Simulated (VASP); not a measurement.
# Mg16O16F (a cell with a defect) in VASP: notebook

Mg16O16F (a cell with a defect) is run at these levels: PBEsol, r2SCAN, LDA; tasks: single point.

Everything below comes from runs of VASP 6.6.1. Logs are shortened: lines on timing, memory, paths and dates and some standing lists are left out, and cuts for length are marked.

## Step 1: The cell of the first run

The cell holds a defect, 33 atoms: a = 7.369 Å, b = 7.369 Å, c = 7.369 Å, α = 109.47°, β = 109.47°, γ = 109.47°.

## Step 2: Single point, PBEsol

Input file INCAR:

```
  PREC = Accurate
  ENCUT = 520
  EDIFF = 1E-6
  ISMEAR = -1
  SIGMA = 0.01
  LREAL = Auto
  LASPH = True
  NELM = 120
  ALGO = Normal
  ISIF = 2
  LWAVE = False
  LCHARG = False
  GGA = PS
  NBANDS = 90
  NELECT = 136.0
  GGA_COMPAT = False
```

Input file KPOINTS:

```
Automatic mesh
0
Gamma
  1 1 1
  0.25 0.25 0.25
```

Input file POSCAR:

```
Mg16O16F
1.0
   -4.2543812300      4.2543812300      4.2543812300
    4.2543812300     -4.2543812300      4.2543812300
    4.2543812300      4.2543812300     -4.2543812300
Mg O F
16 16 1
Direct
    0.0083307400      0.0085464000      0.0079431000
    0.0015517000      0.2548243800      0.7494152400
    0.0031639100      0.4984795300      0.4977971400
    0.0015915500      0.7501314600      0.2542319800
    0.2547086900      0.0017375300      0.7494548700
    0.2451632900      0.2453243800      0.4962489900
    0.2451278400      0.4968868800      0.2445766800
    0.2547224400      0.7500940500      0.0010870200
    0.4983016800      0.0032398500      0.4978138600
    0.4967305300      0.2452643800      0.2445653900
    0.4983116800      0.4984860600      0.0024594300
    0.4914729100      0.7502185300      0.7494779700
    0.7499317900      0.0017512000      0.2542326300
    0.7499462100      0.2549128800      0.0010995100
    0.7500064400      0.4914732700      0.7493891400
    0.7498417600      0.7499800400      0.4906713000
    0.0039011800      0.0040275400      0.5078170100
   -0.0084927600      0.2456578300      0.2449896500
    0.0039271700      0.5084941200      0.0033795000
    0.0493446900      0.7500529700      0.7494436800
    0.2454966000     -0.0083705400      0.2449540500
    0.2454543100      0.2455969500     -0.0090718500
    0.2544675700      0.4961145600      0.7494227600
    0.2544328000      0.7500959300      0.4954257400
    0.5083985400      0.0041098200      0.0034178100
    0.4960065600      0.2545653300      0.7494161000
    0.4505413800      0.4506694500      0.4499515600
    0.4960172700      0.7501014100      0.2538436300
    0.7499301600      0.0493668100      0.7495129300
    0.7499712300      0.2545294100      0.4954689000
    0.7499630600      0.4961518400      0.2538378600
    0.7500387800      0.7502229500      0.0486682200
    0.7498961800      0.7498964500      0.7491561200
```

Potentials or basis: VASP PAW PBE potentials, release 64 (Mg, O, F).

Started as:

```
> cat potpaw_PBE.64/Mg/POTCAR potpaw_PBE.64/O/POTCAR potpaw_PBE.64/F/POTCAR > POTCAR
> mpirun -np 1 vasp_std > vasp.out
```

OUTCAR:

```text
PREC = Accurate
   ENCUT = 520
   EDIFF = 1E-6
   ISMEAR = -1
   LREAL = Auto
   LASPH = True
   NELM = 120
   ISIF = 2
   GGA = PS
   NELECT = 136.0

 ion  position               nearest neighbor table
   1  0.008  0.009  0.008-  33 1.91  18 2.09  21 2.09  22 2.09  32 2.38  29 2.39  20 2.39   6 2.94
                             7 2.94  10 2.94  13 3.04   4 3.04  14 3.04   2 3.04   8 3.04   5 3.04
   2  0.002  0.255  0.749-  29 1.96  23 2.10  22 2.11  17 2.11  30 2.15  19 2.15  15 2.94   7 2.98
                            13 2.98   8 2.98   3 2.98  11 2.99   6 2.99   9 3.03  14 3.03   1 3.04
   3  0.003  0.498  0.498-  20 1.96  18 2.10  30 2.11  31 2.11  24 2.15  23 2.15  12 2.94   6 2.98
                             7 2.98   4 2.98   2 2.98  14 2.99  13 2.99   5 3.03   8 3.03  15 3.04
   4  0.002  0.750  0.254-  32 1.96  24 2.10  21 2.11  19 2.11  17 2.15  31 2.15  16 2.94   6 2.98
                             3 2.98  14 2.98   5 2.98   9 2.99   7 2.99  13 3.03  11 3.03   1 3.04
   5  0.255  0.002  0.749-  20 1.96  26 2.10  22 2.10  17 2.11  25 2.15  24 2.15  12 2.94  10 2.98
                             4 2.98   9 2.98  14 2.98  11 2.99   6 2.99   3 3.03   8 3.03   1 3.04
   6  0.245  0.245  0.496-  27 1.96  17 2.10  23 2.11  26 2.11  18 2.15  21 2.15   1 2.94   3 2.98
                             4 2.98   9 2.98  13 2.98   2 2.99   5 2.99   7 3.03  10 3.03  15 3.04
   7  0.245  0.497  0.245-  27 1.96  19 2.10  24 2.11  28 2.11  18 2.15  22 2.15   1 2.94   2 2.98
                            14 2.98   3 2.98  11 2.98   8 2.99   4 2.99  10 3.03   6 3.03  16 3.04
   8  0.255  0.750  0.001-  20 1.96  28 2.10  21 2.11  19 2.11  25 2.15  23 2.15  12 2.94  10 2.98
                            11 2.98  13 2.98   2 2.98   7 2.99   9 2.99   5 3.03   3 3.03  15 3.04
   9  0.498  0.003  0.498-  29 1.96  21 2.10  24 2.11  28 2.11  26 2.15  30 2.15  15 2.94  13 2.98
                             6 2.98   5 2.98  10 2.98   4 2.99   8 2.99   2 3.03  14 3.03  12 3.04
  10  0.497  0.245  0.245-  27 1.96  25 2.10  31 2.11  30 2.11  22 2.15  21 2.15   1 2.94   5 2.98
                             8 2.98   9 2.98  11 2.98  14 2.99  13 2.99   7 3.03   6 3.03  16 3.04
  11  0.498  0.498  0.002-  32 1.97  22 2.10  23 2.10  26 2.11  28 2.15  31 2.15  16 2.94   8 2.98
                            14 2.98   7 2.98  10 2.98   5 2.99   2 2.99  13 3.03   4 3.03  12 3.04
  12  0.491  0.750  0.749-  33 1.91  25 2.09  24 2.09  23 2.09  29 2.38  32 2.39  27 2.39   5 2.94
                             3 2.94   8 2.94   9 3.04  14 3.04  11 3.04  13 3.04   6 3.04   7 3.04
  13  0.750  0.002  0.254-  32 1.96  30 2.10  25 2.11  18 2.11  28 2.15  17 2.15  16 2.94   2 2.98
                             8 2.98   9 2.98   6 2.98  10 2.99   3 2.99  11 3.03   4 3.03   1 3.04
  14  0.750  0.255  0.001-  29 1.96  31 2.10  25 2.11  18 2.11  26 2.15  19 2.15  15 2.94   7 2.98
                            11 2.98   4 2.98   5 2.98  10 2.99   3 2.99   9 3.03   2 3.03  12 3.04
  15  0.750  0.491  0.749-  33 1.91  30 2.09  19 2.09  26 2.09  20 2.39  32 2.39  27 2.39   2 2.94
                             9 2.94  14 2.94   8 3.04   3 3.04  11 3.04  10 3.04   4 3.04   6 3.04
  16  0.750  0.750  0.491-  33 1.90  28 2.09  31 2.09  17 2.09  27 2.39  29 2.39  20 2.39   4 2.94
                            11 2.94  13 2.94   7 3.04  10 3.04   9 3.04   3 3.04   2 3.04   5 3.04
  17  0.004  0.004  0.508-  16 2.09   6 2.10   5 2.11   2 2.11   4 2.15  13 2.15
  18  0.992  0.246  0.245-   1 2.09   3 2.10  14 2.11  13 2.11   6 2.15   7 2.15
  19  0.004  0.508  0.003-  15 2.09   7 2.10   8 2.11   4 2.11   2 2.15  14 2.15
  20  0.049  0.750  0.749-   8 1.96   3 1.96   5 1.96  15 2.39   1 2.39  16 2.39
  21  0.245  0.992  0.245-   1 2.09   9 2.10   8 2.11   4 2.11  10 2.15   6 2.15
  22  0.245  0.246  0.991-   1 2.09  11 2.10   5 2.10   2 2.11  10 2.15   7 2.15
[... 8 lines left out ...]
  31  0.750  0.496  0.254-  16 2.09  14 2.10   3 2.11  10 2.11   4 2.15  11 2.15
  32  0.750  0.750  0.049-  13 1.96   4 1.96  11 1.97   1 2.38  12 2.39  15 2.39
  33  0.750  0.750  0.749-  16 1.90  15 1.91   1 1.91  12 1.91

  LATTYP: Found a body centered cubic cell.
 ALAT       =     8.5087624600

  Lattice vectors:

 A1 = (  -4.2543812300,   4.2543812300,   4.2543812300)
 A2 = (   4.2543812300,  -4.2543812300,   4.2543812300)
 A3 = (   4.2543812300,   4.2543812300,  -4.2543812300)

Analysis of symmetry for initial positions (statically):
=====================================================================
 Subroutine PRICEL returns:
 Original cell was already a primitive cell.

 Routine SETGRP: Setting up the symmetry group for a
 body centered cubic supercell.

 Subroutine GETGRP returns: Found  1 space group operations
 (whereof  1 operations were pure point group operations)
 out of a pool of 48 trial point group operations.

The static configuration has the point symmetry C_1 .

Analysis of symmetry for dynamics (positions and initial velocities):
=====================================================================
 Subroutine PRICEL returns:
 Original cell was already a primitive cell.

 Routine SETGRP: Setting up the symmetry group for a
 body centered cubic supercell.

 Subroutine GETGRP returns: Found  1 space group operations
 (whereof  1 operations were pure point group operations)
 out of a pool of 48 trial point group operations.

The dynamic configuration has the point symmetry C_1 .

 Subroutine INISYM returns: Found  1 space group operations
 (whereof  1 operations are pure point group operations),
 and found     1 'primitive' translations

----------------------------------------------------------------------------------------

                                     Primitive cell

  volume of cell :     308.0131

  direct lattice vectors                    reciprocal lattice vectors
    -4.254381230  4.254381230  4.254381230     0.000000000  0.117525904  0.117525904
     4.254381230 -4.254381230  4.254381230     0.117525904  0.000000000  0.117525904
     4.254381230  4.254381230 -4.254381230     0.117525904  0.117525904  0.000000000

  length of vectors
     7.368804445  7.368804445  7.368804445     0.166206727  0.166206727  0.166206727

  position of ions in fractional coordinates (direct lattice)
     0.008330740  0.008546400  0.007943100
     0.001551700  0.254824380  0.749415240
     0.003163910  0.498479530  0.497797140
     0.001591550  0.750131460  0.254231980
     0.254708690  0.001737530  0.749454870
     0.245163290  0.245324380  0.496248990
[... 25 lines left out ...]
     0.750038780  0.750222950  0.048668220
     0.749896180  0.749896450  0.749156120

  ion indices of the primitive-cell ions
   primitive index   ion index
                 1           1
                 2           2
                 3           3
                 4           4
                 5           5
                 6           6
[... 25 lines left out ...]
                32          32
                33          33

----------------------------------------------------------------------------------------

 KPOINTS: Automatic mesh

Automatic generation of k-mesh.
 Grid dimensions read from file:
 generate k-points for:    1    1    1

 Generating k-lattice:

  Cartesian coordinates                     Fractional coordinates (reciprocal lattice)
     0.000000000  0.117525904  0.117525904     1.000000000  0.000000000  0.000000000
     0.117525904  0.000000000  0.117525904     0.000000000  1.000000000  0.000000000
     0.117525904  0.117525904  0.000000000     0.000000000  0.000000000  1.000000000

  Length of vectors
     0.166206727  0.166206727  0.166206727

  Shift w.r.t. Gamma in fractional coordinates (k-lattice)
     0.250000000  0.250000000  0.250000000

 Subroutine IBZKPT returns following result:
 ===========================================

 Found      1 irreducible k-points:

 Following reciprocal coordinates:
            Coordinates               Weight
  0.250000  0.250000  0.250000      2.000000
   k-points           NKPTS =      1   k-points in BZ     NKDIM =      1   number of bands    NBANDS=     90
   number of dos      NEDOS =    301   number of ions     NIONS =     33
   total plane-waves  NPLWV = 175616
   dimension x,y,z NGX =    56 NGY =   56 NGZ =   56
   dimension x,y,z NGXF=   112 NGYF=  112 NGZF=  112
   ions per type =              16  16   1
   NGX,Y,Z   is equivalent  to a cutoff of  12.63, 12.63, 12.63 a.u.
   NGXF,Y,Z  is equivalent  to a cutoff of  25.27, 25.27, 25.27 a.u.
 SYSTEM =  unknown system
   PREC   = accura    normal or accurate (medium, high low for compatibility)
   ISTART =      0    job   : 0-new  1-cont  2-samecut
   ICHARG =      2    charge: 1-file 2-atom 10-const
   ISPIN  =      1    spin polarized calculation?
   LNONCOLLINEAR =      F non collinear calculations
   LSORBIT =      F    spin-orbit coupling
   LASPH  =      T    aspherical Exc in radial PAW
   ENCUT  =  520.0 eV  38.22 Ry    6.18 a.u.  13.70 13.70 13.70*2*pi/ulx,y,z
   NELM   =    120;   NELMIN=  2; NELMDL= -5     # of ELM steps
   EDIFF  = 0.1E-05   stopping-criterion for ELM
   LREAL  =      T    real-space projection
   EDIFFG = 0.1E-04   stopping-criterion for IOM
   NSW    =      0    number of steps for IOM
   IBRION =     -1    ionic relax: 0-MD 1-quasi-New 2-CG
   NFREE  =      0    steps in history (QN), initial steepest desc. (CG)
   ISIF   =      2    stress and relaxation
   ISYM   =      2    0-nonsym 1-usesym 2-fastsym
   POTIM  = 0.5000    time-step for ionic-motion
   TEBEG  =    0.0;   TEEND  =   0.0 temperature during run
   PSTRESS=    0.0 pullay stress
   NELECT =     136.0000    total number of electrons
   NUPDOWN=      -1.0000    fix difference up-down
   EMIN   =  10.00;   EMAX   =-10.00  energy-range for DOS
   EFERMI =   0.00;   METHOD = LEGACY
   ISMEAR =    -1;   SIGMA  =   0.01  broadening in eV -4-tet -1-fermi 0-gaus
   EFERMI_NEDOS =   21; number of points for ismear=-14 and -15
   IALGO  =     38    algorithm
   IMIX   =      4    mixing-type and parameters
     AMIX     =   0.40;   BMIX     =  1.00
     AMIX_MAG =   1.60;   BMIX_MAG =  1.00
  volume/ion in A,a.u.               =       9.33        62.99
  Fermi-wavevector in a.u.,A,eV,Ry     =   1.246612  2.355756 21.144027  1.554042
  Thomas-Fermi vector in A             =   2.380782
   LORBIT       =      0    0 simple, 1 ext, 2 COOP (PROOUT), +10 PAW based schemes
   GGA     = PS    functional components
   LHFCALC =     F    Hartree Fock is set to
   AEXX    =    0.0000 exact exchange contribution
   IVDW    =     0    specifies the selected vdW correction
   LEPSILON=     F    determine dielectric tensor
   LRPA    =     F    only Hartree local field effects (RPA)
 non-spin polarized calculation
  energy-cutoff  :      520.00
  volume of cell :      308.01
 maximum number of plane-waves:      8280
 NGX is ok and might be reduce to    54

 number of electron     135.9999995 magnetization

 Free energy of the ion-electron system (eV)
  ---------------------------------------------------
  ext. energy  EPLUGINS =         0.00000000
  ---------------------------------------------------
  free energy    TOTEN  =      -196.04354327 eV

  energy without entropy =     -196.04354327  energy(sigma->0) =     -196.04354327

 E-fermi :   3.8472     XC(G=0): -11.3296

 val. band max:        3.5083933985   @ k =   0.2500   0.2500   0.2500
 cond. band min:       9.7936022470   @ k =   0.2500   0.2500   0.2500
 fundamental gap:      6.2852088485
 Fermi energy:         3.8471931398

 k-point     1 :       0.2500    0.2500    0.2500
  band No.  band energies     occupation
      1     -19.8534      2.00000
      2     -13.6222      2.00000
      3     -13.6220      2.00000
      4     -13.6213      2.00000
      5     -13.2808      2.00000
      6     -12.8525      2.00000
[... 72 lines left out ...]
     79      12.4137      0.00000
     80      12.4142      0.00000
 [bands above 80 left out]

------------------------ aborting loop because EDIFF is reached ----------------------------------------

  FORCE on cell =-STRESS in cart. coord.  units (eV):
  Direction    XX          YY          ZZ          XY          YZ          ZX
  --------------------------------------------------------------------------------------
  -------------------------------------------------------------------------------------
  Total       15.3007486     15.2769325     15.2321181      0.0028965      0.0113520      0.0062733
  in kB       79.5891852     79.4653024     79.2321930      0.0150667      0.0590490      0.0326317
  external PRESSURE =      79.4288935 kB  Pullay stress =       0.0000000 kB

 VOLUME and BASIS-vectors are now :
 -----------------------------------------------------------------------------
  energy-cutoff  :      520.00
  volume of cell :      308.01
      direct lattice vectors                 reciprocal lattice vectors
    -4.254381230  4.254381230  4.254381230     0.000000000  0.117525904  0.117525904
     4.254381230 -4.254381230  4.254381230     0.117525904  0.000000000  0.117525904
     4.254381230  4.254381230 -4.254381230     0.117525904  0.117525904  0.000000000

 POSITION                                       TOTAL-FORCE (eV/Angst)
 -----------------------------------------------------------------------------------
      0.03471      0.03288      0.03801        -0.025125     -0.022431     -0.021200
      4.26582      2.11078     -2.09758         0.001936     -0.000935     -0.008289
      4.22508      0.01056      0.01636         0.009192      0.002951      0.001135
      4.26617     -2.10297      2.11652        -0.000460     -0.008580     -0.001373
      2.11223      4.26470     -2.09745        -0.003396      0.002215     -0.008393
      2.11192      2.11055     -0.02451        -0.003062     -0.001620      0.007659
[... 25 lines left out ...]
      0.20784      0.20627      6.17563        -0.017013     -0.016957      0.014531
      3.18720      3.18719      3.19349         0.004878      0.000457     -0.000912
 -----------------------------------------------------------------------------------
    total drift:                                0.002382      0.002145     -0.003132

  FREE ENERGIE OF THE ION-ELECTRON SYSTEM (eV)
  ---------------------------------------------------
  free  energy   TOTEN  =      -196.0435432708 eV

  energy  without entropy=     -196.0435432708  energy(sigma->0) =     -196.04354327
```

Run time: 2 min. Hardware: 1 thread of Intel Xeon (Emerald Rapids), shared host; peak memory 0.41 GiB.

What came out:

| Quantity | Value |
| --- | --- |
| Free energy | -196.0435 eV |
| Largest force | 0.043 eV/Å |

Forces in eV/Å, atoms in the order of the input:
```
Mg  -0.025 -0.022 -0.021
Mg   0.002 -0.001 -0.008
Mg   0.009  0.003  0.001
Mg   0.000 -0.009 -0.001
Mg  -0.003  0.002 -0.008
Mg  -0.003 -0.002  0.008
Mg  -0.001  0.009 -0.002
Mg  -0.004 -0.007  0.004
Mg   0.002  0.010  0.002
Mg   0.008 -0.001 -0.003
Mg   0.003  0.005  0.008
Mg  -0.026  0.024  0.023
Mg  -0.009  0.002 -0.001
Mg  -0.009 -0.002  0.003
Mg   0.024 -0.024  0.024
Mg   0.024  0.026 -0.023
O   -0.009 -0.011  0.019
O    0.019  0.010  0.010
O   -0.010  0.019 -0.011
O    0.017 -0.020 -0.017
O    0.011  0.018  0.010
O    0.011  0.009  0.018
O    0.011 -0.012 -0.019
O    0.012 -0.019 -0.011
O    0.019 -0.010 -0.011
O   -0.011  0.010 -0.020
O    0.018  0.016  0.019
O   -0.009 -0.021  0.009
O   -0.019  0.015 -0.017
O   -0.020  0.009 -0.010
O   -0.019 -0.011  0.010
O   -0.017 -0.017  0.015
F    0.005  0.000 -0.001
```

Caveat: the k points lie up to 1.04 Å⁻¹ apart, too coarse for converged energies, forces and pressures; the cell carries a net charge on a neutralising background, which shifts energy and pressure; the cell is charged against a uniform background, so pressure and absolute levels hang on convention; the PAW data sets were made with another functional, which shifts forces and pressure a little.

## Step 3: Single point, r2SCAN

POSCAR is that of step 2.

Input file INCAR.step1:

```
ALGO     = Normal         # electronic algorithm
EDIFF    = 1E-5           # SCF threshold, eV
ENCUT    = 580            # plane-wave cutoff, eV
GGA      = PE             # functional
GGA_COMPAT= False        
ISMEAR   = -1             # smearing method
LASPH    = True           # aspherical terms in the spheres
LCHARG   = False          # write CHGCAR
LREAL    = Auto         
LWAVE    = True           # write WAVECAR
NBANDS   = 90             # bands
NELECT   = 136.0        
NELM     = 120            # most SCF steps
PREC     = Accurate       # precision mode
SIGMA    = 0.01           # smearing width, eV
```

Input file INCAR.step2:

```
ALGO     = Normal         # electronic algorithm
EDIFF    = 1E-6           # SCF threshold, eV
ENCUT    = 580            # plane-wave cutoff, eV
GGA_COMPAT= False        
ISIF     = 2              # what is computed and relaxed
ISMEAR   = -1             # smearing method
ISTART   = 1            
LASPH    = True           # aspherical terms in the spheres
LCHARG   = False          # write CHGCAR
LMIXTAU  = True         
LREAL    = Auto         
LWAVE    = False          # write WAVECAR
METAGGA  = R2SCAN         # meta-GGA
NBANDS   = 90             # bands
NELECT   = 136.0        
NELM     = 120            # most SCF steps
PREC     = Accurate       # precision mode
SIGMA    = 0.01           # smearing width, eV
```

KPOINTS is that of step 2.

Potentials or basis: VASP PAW PBE potentials, release 64 (Mg, O, F).

Started as:

```
> cat potpaw_PBE.64/Mg/POTCAR potpaw_PBE.64/O/POTCAR potpaw_PBE.64/F/POTCAR > POTCAR
> cp INCAR.step1 INCAR
> mpirun -np 1 vasp_std > vasp.out
> cp INCAR.step2 INCAR
> mpirun -np 1 vasp_std > vasp.out
```

Run time: 10 min. Hardware: 1 thread of Intel Xeon 8481C, shared host; peak memory 0.55 GiB.

Results (log left out):

```
Free energy   : -255.6664 eV
Largest force : 0.117 eV/Å
```

Forces on the atoms (eV/Å):
```
Mg  -0.069 -0.067 -0.063
Mg   0.002 -0.001 -0.038
Mg   0.038  0.003  0.000
Mg  -0.001 -0.042  0.000
Mg  -0.003  0.003 -0.039
Mg  -0.004 -0.002  0.044
Mg   0.000  0.041 -0.002
Mg  -0.004 -0.041  0.004
Mg   0.002  0.040  0.002
Mg   0.038  0.001 -0.003
Mg   0.004  0.006  0.041
Mg  -0.070  0.066  0.067
Mg  -0.042  0.002 -0.001
Mg  -0.042 -0.003  0.002
Mg   0.066 -0.068  0.067
Mg   0.065  0.067 -0.063
O   -0.008 -0.009  0.014
O    0.016  0.009  0.009
O   -0.008  0.015 -0.009
O   -0.023  0.024  0.023
O    0.010  0.015  0.008
O    0.010  0.009  0.014
O    0.010 -0.010 -0.016
O    0.010 -0.015 -0.010
O    0.017 -0.009 -0.010
O   -0.008  0.008 -0.016
O   -0.023 -0.024 -0.025
O   -0.008 -0.016  0.007
O    0.024 -0.026  0.024
O   -0.015  0.008 -0.010
O   -0.015 -0.010  0.008
O    0.024  0.023 -0.026
F    0.006  0.001 -0.002
```

Levels at points of the mesh, in eV from the Fermi level:
```tsv
k point	band 65	band 66	band 67	band 68	band 69	band 70	band 71	band 72
(0.25, 0.25, 0.25)	-1.06	-0.31	-0.31	-0.30	6.92	6.92	6.92	7.21
```

Caveat: the k points lie up to 1.04 Å⁻¹ apart, too coarse for converged energies, forces and pressures; the cell carries a net charge on a neutralising background, which shifts energy and pressure; the cell is charged against a uniform background, so pressure and absolute levels hang on convention; the PAW data sets were made with another functional, which shifts forces and pressure a little.

(Continued in part 2 of 2.)
